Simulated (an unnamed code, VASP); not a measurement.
BaTe: VASP beside the unnamed code

Contents of POSCAR:

```
BaTe
1.0
    0.0000000000      3.5333946272      3.5333946272
    3.5333946272      0.0000000000      3.5333946272
    3.5333946272      3.5333946272      0.0000000000
Ba Te
1 1
Direct
    0.0000000000      0.0000000000      0.0000000000
    0.5000000000      0.5000000000      0.5000000000
```

The input INCAR.step1:

```
PREC = Accurate
ENCUT = 520
ISMEAR = 0
SIGMA = 0.01
LREAL = F
LASPH = T
NELM = 80
NBANDS = 15
GGA = PE
ALGO = Normal
EDIFF = 1E-4
LWAVE = T
LCHARG = F
```

File INCAR.step2:

```
PREC = Accurate
ENCUT = 520
EDIFF = 1E-6
ISMEAR = 0
SIGMA = 0.01
LREAL = F
LASPH = T
NELM = 80
ALGO = Normal
ISIF = 2
LWAVE = F
LCHARG = F
METAGGA = R2SCAN
LMIXTAU = T
NBANDS = 15
ISTART = 1
```

Contents of KPOINTS:

```
regular mesh
0
Gamma
  6 6 6
```

Input for the unnamed code:

```yaml
crystal:
  lattice:
    - [0.0, 3.5333946272, 3.5333946272]
    - [3.5333946272, 0.0, 3.5333946272]
    - [3.5333946272, 3.5333946272, 0.0]
  atoms:
    - { symbol: Ba, position: [0.0, 0.0, 0.0] }
    - { symbol: Te, position: [0.5, 0.5, 0.5] }
kpoints:
  mp_grid: { grid: [6, 6, 6] }
  band_path:
    path:
      - [0.0, 0.0, 0.0]
      - [0.5, 0.0, 0.5]
      - [0.625, 0.25, 0.625]
      - [0.375, 0.375, 0.75]
      - [0.5, 0.5, 0.5]
      - [0.5, 0.25, 0.75]
      - [0.0, 0.5, 0.5]
    npoints: 1
hamiltonian:
  xc: r2scan
scf:
  occupations: { method: fixed }
  n_extra_bands: 4
output:
  forces: true
  stress: true
  eigenvalues: true
  write_density: true
  write_potential: true
  elf: true
  volumetric_format: npy
```

Alike in both runs: task single point; functional r2SCAN; k mesh 6 × 6 × 6; no spin polarisation.

```csv
,VASP,unnamed code
version,VASP 6.6.1,unnamed code
potentials or method,"VASP PAW PBE potentials, release 64 (Ba_sv, Te)","plane waves, PAW"
plane-wave cutoff (eV),520,500
occupations,"gaussian, width 0.01 eV",fixed
valence electrons in the cell,16,26
```

|  | VASP | unnamed code | unnamed code less VASP |
| --- | --- | --- | --- |
| gap on the k mesh at the Fermi level (eV) | 1.93 | 2.01 | +0.072 |
| pressure (GPa) | 0.3 | 0.0 | -0.32 |

VASP's potentials were made for PBE, not for r2SCAN. VASP's potentials hold 16 valence electrons a cell and the unnamed code's 26, so a difference there can come from the potentials and not from the codes.

Spin-orbit coupling is off throughout.

How long it took:

- unnamed code: 2.4 s of wall time on 2 threads of an AMD EPYC 7R13 (Zen 3), started by `dft run input.yaml --threads 2 --pin off --max-ram 29491MiB --backend cpu --events-out ev --progress --plain --runs-dir out`.

Each time is that of a single run on a host shared with other jobs, which can slow it. A run may also have computed things that aren't shown. The unnamed code was a development build. These times show the scale of the cost.
